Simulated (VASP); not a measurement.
# Mg2NiSe3 (P1) in VASP: relaxation of cell and atoms with PBE

Aim: the relaxation of cell and atoms of Mg2NiSe3 with PBE.

Everything below comes from runs of VASP 6.6.1. Logs are shortened: lines on timing, memory, paths and dates and some standing lists are left out, and cuts for length are marked.

### 1 The cell of the first run

The typed cell holds 12 atoms: a = 3.702 Å, b = 3.770 Å, c = 18.667 Å, α = 90.65°, β = 88.97°, γ = 119.77°.

### 2 Relaxation of cell and atoms, PBE, collinear spin

Contents of INCAR:

```
SYSTEM = Mg2NiSe3
PREC = Accurate
ENCUT = 600
EDIFF = 1E-6
ISMEAR = 0
SIGMA = 0.2
LREAL = .False.
LASPH = .True.
NELM = 150
ALGO = Normal
ISIF = 3
LWAVE = .False.
LCHARG = .False.
ISPIN = 2
MAGMOM = 0 0 0 0 1.35 1.35 0 0 0.19 0.19 0.19 0.19
LORBIT = 11
LMAXMIX = 4
GGA = PE
IBRION = 2
NSW = 80
EDIFFG = -0.025
KPAR = 4
```

Contents of KPOINTS:

```
Automatic mesh
0
Gamma
  6 6 2
  0 0 0
```

Contents of POSCAR:

```
Mg2NiSe3
1.0
    3.7014345604     -0.0120147176      0.0340019471
   -1.8611223308      3.2783411762     -0.0216992850
    0.1653457235     -0.0263815527     18.6666114767
Mg Ni Se
4 2 6
Direct
    0.3303255141      0.6864728632      0.3390259296
    0.3253687558      0.6492258513      0.8422279547
    0.6889306228      0.3459262796      0.1550261586
    0.6885399841      0.3410684934      0.6632962730
   -0.0000481413      0.0329438650      0.0037250155
   -0.0265589966      0.0020268600      0.4993205833
    1.0176067939      1.0268619198      0.2456715114
    0.9613413660      0.9286621017      0.7436416604
    0.3568721512      0.6580134428      0.0767255367
    0.3350369547      0.6523836645      0.5757030875
    0.6763279549      0.3137330025      0.4315685540
    0.6462570404      0.3626816561      0.9240677354
```

Potentials or basis: VASP PAW PBE potentials, release 64 (Mg, Ni, Se).

Command:

```console
cat potpaw_PBE.64/Mg/POTCAR potpaw_PBE.64/Ni/POTCAR potpaw_PBE.64/Se/POTCAR > POTCAR
mpirun -np 4 vasp_std > vasp.out
```

OUTCAR:

```text
SYSTEM = Mg2NiSe3
   PREC = Accurate
   ENCUT = 600
   EDIFF = 1E-6
   ISMEAR = 0
   LREAL = .False.
   LASPH = .True.
   NELM = 150
   ISIF = 3
   ISPIN = 2
   LORBIT = 11
   GGA = PE
   IBRION = 2
   NSW = 80
   EDIFFG = -0.025

 ion  position               nearest neighbor table
   1  0.330  0.686  0.339-  11 2.68  11 2.71   7 2.76   7 2.77   7 2.79  11 2.92
   2  0.325  0.649  0.842-  12 2.51  12 2.65   8 2.73  12 2.79   8 2.80   8 2.99
   3  0.689  0.346  0.155-   9 2.56   9 2.58   9 2.68   7 2.71   7 2.72   7 2.79
   4  0.689  0.341  0.663-   8 2.44  10 2.63   8 2.71  10 2.72   8 2.77  10 2.78
   5  1.000  0.033  0.004-   9 2.46   9 2.47  12 2.54  12 2.65  12 2.68   9 2.75
   6  0.973  0.002  0.499-  11 2.36  10 2.49  10 2.56  11 2.57  11 2.59  10 2.73
   7  0.018  0.027  0.246-   3 2.71   3 2.72   1 2.76   1 2.77   1 2.79   3 2.79
   8  0.961  0.929  0.744-   4 2.44   4 2.71   2 2.73   4 2.77   2 2.80   2 2.99
   9  0.357  0.658  0.077-   5 2.46   5 2.47   3 2.56   3 2.58   3 2.68   5 2.75
  10  0.335  0.652  0.576-   6 2.49   6 2.56   4 2.63   4 2.72   6 2.73   4 2.78
  11  0.676  0.314  0.432-   6 2.36   6 2.57   6 2.59   1 2.68   1 2.71   1 2.92
  12  0.646  0.363  0.924-   2 2.51   5 2.54   5 2.65   2 2.65   5 2.68   2 2.79

  LATTYP: Found a triclinic cell.
 ALAT       =     3.7016102295
 B/A-ratio  =     1.0128308654
 C/A-ratio  =     5.0430383669
 COS(alpha) =     0.0063979457
 COS(beta)  =     0.0180469916
 COS(gamma) =     0.4880460769

  Lattice vectors:

 A1 = (   3.7014345604,  -0.0120147176,   0.0340019471)
 A2 = (   1.8403122296,   3.2663264586,   0.0123026621)
 A3 = (   0.1653457235,  -0.0263815527,  18.6666114767)

Analysis of symmetry for initial positions (statically):
=====================================================================
 Subroutine PRICEL returns:
 Original cell was already a primitive cell.

 Routine SETGRP: Setting up the symmetry group for a
 triclinic supercell.

 Subroutine GETGRP returns: Found  1 space group operations
 (whereof  1 operations were pure point group operations)
 out of a pool of  2 trial point group operations.

The static configuration has the point symmetry C_1 .

Analysis of symmetry for dynamics (positions and initial velocities):
=====================================================================
 Subroutine PRICEL returns:
 Original cell was already a primitive cell.

 Routine SETGRP: Setting up the symmetry group for a
 triclinic supercell.

 Subroutine GETGRP returns: Found  1 space group operations
 (whereof  1 operations were pure point group operations)
 out of a pool of  2 trial point group operations.

The dynamic configuration has the point symmetry C_1 .

Analysis of structural, dynamic, and magnetic symmetry:
=====================================================================
 Subroutine PRICEL returns:
 Original cell was already a primitive cell.

 Routine SETGRP: Setting up the symmetry group for a
 triclinic supercell.

 Subroutine GETGRP returns: Found  1 space group operations
 (whereof  1 operations were pure point group operations)
 out of a pool of  2 trial point group operations.

The overall configuration has the point symmetry C_1 .

 Subroutine INISYM returns: Found  1 space group operations
 (whereof  1 operations are pure point group operations),
 and found     1 'primitive' translations

----------------------------------------------------------------------------------------

                                     Primitive cell

  volume of cell :     226.0750

  direct lattice vectors                    reciprocal lattice vectors
     3.701434560 -0.012014718  0.034001947     0.270684307  0.153653712 -0.002180517
    -1.861122331  3.278341176 -0.021699285     0.000988066  0.305596044  0.000423147
     0.165345724 -0.026381553 18.666611477    -0.000491913  0.000075359  0.053576051

  length of vectors
     3.701610229  3.769849872 18.667362407     0.311262288  0.305597934  0.053578362

  position of ions in fractional coordinates (direct lattice)
     0.330325514  0.686472863  0.339025930
     0.325368756  0.649225851  0.842227955
     0.688930623  0.345926280  0.155026159
     0.688539984  0.341068493  0.663296273
     0.999951859  0.032943865  0.003725016
     0.973441003  0.002026860  0.499320583
     0.017606794  0.026861920  0.245671511
     0.961341366  0.928662102  0.743641660
     0.356872151  0.658013443  0.076725537
     0.335036955  0.652383665  0.575703088
     0.676327955  0.313733003  0.431568554
     0.646257040  0.362681656  0.924067735

  ion indices of the primitive-cell ions
   primitive index   ion index
                 1           1
                 2           2
                 3           3
                 4           4
                 5           5
                 6           6
                 7           7
                 8           8
                 9           9
                10          10
                11          11
                12          12

----------------------------------------------------------------------------------------

 KPOINTS: Automatic mesh

Automatic generation of k-mesh.
 Grid dimensions read from file:
 generate k-points for:    6    6    2

 Generating k-lattice:

  Cartesian coordinates                     Fractional coordinates (reciprocal lattice)
     0.045114051  0.025608952 -0.000363420     0.166666667 -0.000000000  0.000000000
     0.000164678  0.050932674  0.000070525    -0.000000000  0.166666667 -0.000000000
    -0.000245957  0.000037679  0.026788025    -0.000000000  0.000000000  0.500000000

  Length of vectors
     0.051877048  0.050932989  0.026789181

  Shift w.r.t. Gamma in fractional coordinates (k-lattice)
     0.000000000  0.000000000  0.000000000

 Subroutine IBZKPT returns following result:
 ===========================================

 Found     40 irreducible k-points:

 Following reciprocal coordinates:
            Coordinates               Weight
  0.000000  0.000000  0.000000      1.000000
  0.166667 -0.000000  0.000000      2.000000
  0.333333 -0.000000  0.000000      2.000000
  0.500000 -0.000000  0.000000      1.000000
  0.000000  0.166667  0.000000      2.000000
  0.166667  0.166667  0.000000      2.000000
[... 16 lines left out ...]
  0.333333 -0.000000  0.500000      2.000000
  0.500000  0.000000  0.500000      1.000000
 [... further k-points ...]
   k-points           NKPTS =     40   k-points in BZ     NKDIM =     40   number of bands    NBANDS=     41
   number of dos      NEDOS =    301   number of ions     NIONS =     12
   total plane-waves  NPLWV = 135000
   dimension x,y,z NGX =    30 NGY =   30 NGZ =  150
   dimension x,y,z NGXF=    60 NGYF=   60 NGZF=  300
   ions per type =               4   2   6
   NGX,Y,Z   is equivalent  to a cutoff of  13.47, 13.23, 13.36 a.u.
   NGXF,Y,Z  is equivalent  to a cutoff of  26.95, 26.46, 26.72 a.u.
 SYSTEM =  Mg2NiSe3
   PREC   = accura    normal or accurate (medium, high low for compatibility)
   ISTART =      0    job   : 0-new  1-cont  2-samecut
   ICHARG =      2    charge: 1-file 2-atom 10-const
   ISPIN  =      2    spin polarized calculation?
   LNONCOLLINEAR =      F non collinear calculations
   LSORBIT =      F    spin-orbit coupling
   LASPH  =      T    aspherical Exc in radial PAW
   ENCUT  =  600.0 eV  44.10 Ry    6.64 a.u.   7.39  7.53 37.28*2*pi/ulx,y,z
   NELM   =    150;   NELMIN=  2; NELMDL= -5     # of ELM steps
   EDIFF  = 0.1E-05   stopping-criterion for ELM
   LREAL  =      F    real-space projection
   EDIFFG = -.3E-01   stopping-criterion for IOM
   NSW    =     80    number of steps for IOM
   IBRION =      2    ionic relax: 0-MD 1-quasi-New 2-CG
   NFREE  =      1    steps in history (QN), initial steepest desc. (CG)
   ISIF   =      3    stress and relaxation
   ISYM   =      2    0-nonsym 1-usesym 2-fastsym
   POTIM  = 0.5000    time-step for ionic-motion
   TEBEG  =    0.0;   TEEND  =   0.0 temperature during run
   PSTRESS=    0.0 pullay stress
   NELECT =      64.0000    total number of electrons
   NUPDOWN=      -1.0000    fix difference up-down
   EMIN   =  10.00;   EMAX   =-10.00  energy-range for DOS
   EFERMI =   0.00;   METHOD = LEGACY
   ISMEAR =     0;   SIGMA  =   0.20  broadening in eV -4-tet -1-fermi 0-gaus
   EFERMI_NEDOS =   21; number of points for ismear=-14 and -15
   IALGO  =     38    algorithm
   IMIX   =      4    mixing-type and parameters
     AMIX     =   0.40;   BMIX     =  1.00
     AMIX_MAG =   1.60;   BMIX_MAG =  1.00
  volume/ion in A,a.u.               =      18.84       127.14
  Fermi-wavevector in a.u.,A,eV,Ry     =   1.074939  2.031341 15.721461  1.155495
  Thomas-Fermi vector in A             =   2.210782
   LORBIT       =     11    0 simple, 1 ext, 2 COOP (PROOUT), +10 PAW based schemes
   GGA     = PE    functional components
   LHFCALC =     F    Hartree Fock is set to
   AEXX    =    0.0000 exact exchange contribution
   IVDW    =     0    specifies the selected vdW correction
   LEPSILON=     F    determine dielectric tensor
   LRPA    =     F    only Hartree local field effects (RPA)
 conjugate gradient relaxation of ions
 spin polarized calculation
 Gauss-broadening in eV      SIGMA  =   0.20
  energy-cutoff  :      600.00
  volume of cell :      226.07
 maximum number of plane-waves:      7589
 NGX is ok and might be reduce to    30

--------------------------------------- Ionic step        1  -------------------------------------------

 number of electron      63.9999992 magnetization       3.1962238

 Free energy of the ion-electron system (eV)
  ---------------------------------------------------
  ext. energy  EPLUGINS =         0.00000000
  ---------------------------------------------------
  free energy    TOTEN  =       -46.65796416 eV

  energy without entropy =      -46.55437918  energy(sigma->0) =      -46.60617167

 E-fermi :   4.6536     XC(G=0): -10.0076

 val. band max:        4.6473555302   @ k =   0.0000   0.5000   0.0000
 cond. band min:       4.6580109478   @ k =   0.5000   0.3333   0.5000
 fundamental gap:      0.0106554177
 Fermi energy:         4.6536451390

 spin component 1

 k-point     1 :       0.0000    0.0000    0.0000
  band No.  band energies     occupation
      1      -9.6274      1.00000
      2      -9.5450      1.00000
      3      -8.8829      1.00000
      4      -8.6018      1.00000
      5      -8.2754      1.00000
      6      -8.0498      1.00000
[... 4366 lines left out ...]
     40       8.1408      0.00000
     41       8.7215      0.00000

 [... further k-points ...]

[... ionic steps 4 to 18 ...]

--------------------------------------- Ionic step       19  -------------------------------------------

 number of electron      63.9999985 magnetization       3.4837197

------------------------ aborting loop because EDIFF is reached ----------------------------------------

  FORCE on cell =-STRESS in cart. coord.  units (eV):
  Direction    XX          YY          ZZ          XY          YZ          ZX
  --------------------------------------------------------------------------------------
  -------------------------------------------------------------------------------------
  Total       -0.0287015     -0.0739320     -0.1884982      0.0177126     -0.0403371     -0.0502007
  in kB       -0.1978704     -0.5096923     -1.2995195      0.1221122     -0.2780867     -0.3460870
  external PRESSURE =      -0.6690274 kB  Pullay stress =       0.0000000 kB
[... 77 lines left out ...]
  energy  without entropy=      -47.2150903637  energy(sigma->0) =      -47.25857156

--------------------------------------- Ionic step       21  -------------------------------------------

 number of electron      63.9999979 magnetization       3.4786751

 Free energy of the ion-electron system (eV)
  ---------------------------------------------------
  ext. energy  EPLUGINS =         0.00000000
  ---------------------------------------------------
  free energy    TOTEN  =       -47.30197665 eV

  energy without entropy =      -47.21447082  energy(sigma->0) =      -47.25822373

 E-fermi :   4.5647     XC(G=0):  -9.9100

 val. band max:        4.5556479849   @ k =   0.0000   0.1667   0.0000
 cond. band min:       4.5951222983   @ k =   0.3333   0.3333   0.0000
 fundamental gap:      0.0394743134
 Fermi energy:         4.5646995240

 spin component 1

 k-point     1 :       0.0000    0.0000    0.0000
  band No.  band energies     occupation
      1      -9.5220      1.00000
      2      -9.4004      1.00000
      3      -9.0578      1.00000
      4      -8.7001      1.00000
      5      -8.4432      1.00000
      6      -8.1779      1.00000
[... 775 lines left out ...]
     34       4.1311      0.99891
     35       6.6176      0
```

Run time: 51 min. Hardware: 4 MPI ranks of Intel Xeon 6975P-C (Granite Rapids), shared host; peak memory 0.98 GiB.

What came out:

| Quantity | Value |
| --- | --- |
| Free energy | -47.3020 eV |
| Relaxed volume | 19.31 Å³/atom |
| Relaxed cell | a = 3.799 Å, b = 3.803 Å, c = 18.508 Å, α = 90.04°, β = 89.93°, γ = 119.94° |
| Space group after relaxing (to 0.1 Å) | P-3m1 (No. 164) |
| Energy gained by relaxing | 53.7 meV/atom |
| Ionic steps | 21 |
| Pressure after relaxing | 0.2 GPa |
| Largest force after relaxing | 0.024 eV/Å |
| Net moment | 3.48 μB per cell |
| Site moments | Mg +0.01; Ni +1.12; Se +0.03, +0.15 (each value once) μB |
| Valence electrons inside the program's atomic spheres | Mg 0.30; Ni 8.95; Se 3.95, 3.87 (each value once) |

Forces on the atoms (eV/Å):
```
Mg   0.002 -0.008  0.021
Mg  -0.003 -0.001  0.010
Mg   0.003 -0.001 -0.014
Mg   0.004 -0.004  0.003
Ni   0.010 -0.011  0.014
Ni  -0.009  0.013 -0.010
Se  -0.008 -0.009  0.012
Se   0.000  0.013  0.014
Se   0.008 -0.006 -0.022
Se   0.017 -0.004 -0.008
Se  -0.011  0.009 -0.006
Se  -0.013  0.009 -0.014
```

The path:
| step | energy change (eV) | largest force (eV/Å) | pressure (GPa) | volume (Å³) |
| --- | --- | --- | --- | --- |
| 1 | 0.0000 | 1.4089 | 3.21 | 226.07 |
| 2 | -0.4024 | 0.6268 | -1.19 | 238.61 |
| 3 | -0.4155 | 0.5029 | -2.02 | 241.51 |
| 4 | -0.5505 | 0.3379 | -0.73 | 235.69 |
| 5 | -0.5824 | 0.2382 | 0.47 | 231.23 |
| 6 | -0.6051 | 0.1838 | 0.15 | 232.09 |
| 7 | -0.6174 | 0.1656 | -0.30 | 233.50 |
| 8 | -0.6277 | 0.1185 | 0.10 | 231.97 |
| 9 | -0.6290 | 0.1200 | 0.34 | 231.17 |
| 10 | -0.6356 | 0.0900 | -0.10 | 232.62 |
| 11 | -0.6358 | 0.0838 | -0.20 | 232.97 |
| 12 | -0.6399 | 0.0582 | 0.01 | 232.19 |
| 13 | -0.6404 | 0.0485 | 0.12 | 231.81 |
| 14 | -0.6418 | 0.0437 | -0.10 | 232.51 |
| 15 | -0.6418 | 0.0450 | -0.14 | 232.59 |
| 16 | -0.6426 | 0.0431 | 0.05 | 232.02 |
| 17 | -0.6426 | 0.0430 | 0.06 | 231.97 |
| 18 | -0.6434 | 0.0300 | 0.04 | 232.16 |
| 19 | -0.6436 | 0.0293 | -0.07 | 232.40 |
| 20 | -0.6441 | 0.0260 | 0.02 | 232.05 |
| 21 | -0.6440 | 0.0237 | 0.16 | 231.68 |

Final structure:
```
Mg Ni Se
1.0
     3.79883    0.00125    0.00178
    -1.89886    3.29460   -0.00088
     0.01464   -0.00082   18.50813
Mg Ni Se
4 2 6
Direct
  0.33495 0.66823 0.33655
  0.33287 0.66549 0.83657
  0.66790 0.33634 0.16335
  0.66479 0.33138 0.66312
  0.00026 0.00246 0.99994
  0.99934 0.99703 0.50010
  0.00243 0.00294 0.24995
  0.99823 0.99721 0.74985
  0.33351 0.67041 0.07384
  0.33061 0.66506 0.57366
  0.66770 0.33068 0.42649
  0.66741 0.33276 0.92657
```

With open d or f shells a metallic result of PBE can be an artefact of self-interaction; +U or a hybrid may open a gap.
